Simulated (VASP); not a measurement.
ZnO, 2 atoms in the cell. The cell holds a slab with vacuum, 2 atoms: a = 3.272 Å, b = 3.272 Å, c = 17.500 Å, α = 90.00°, β = 90.00°, γ = 120.00°. 

| Item | Value |
| --- | --- |
| Program | VASP 6.6.1 |
| Task | single point |
| Functional | PBE |
| Dispersion | D3(BJ) |
| Potentials or basis | VASP PAW PBE potentials, release 64 (Zn, O) |
| Cutoff | 520 eV |
| k mesh | 9 × 9 × 1 |
| Occupations | gaussian, width 0.05 eV |
| Spin | no spin polarisation |
| Dipole correction | yes |
| Further INCAR settings | ALGO = Normal; EDIFF = 1e-06; NBANDS = 16; NELMDL = -8 |

Potentials or basis: VASP PAW PBE potentials, release 64 (Zn, O).

Launch:

```bash
$ cat potpaw_PBE.64/Zn/POTCAR potpaw_PBE.64/O/POTCAR > POTCAR
$ mpirun -np 1 vasp_std > vasp.out
```

Hardware: 1 thread of Intel Xeon 8481C, with other jobs on the host.

How long does it take, and how much memory?

It took 45 s on 1 thread of Intel Xeon 8481C, on a shared host, peak memory 0.28 GiB. Counts: scf iterations 25, k points 12.
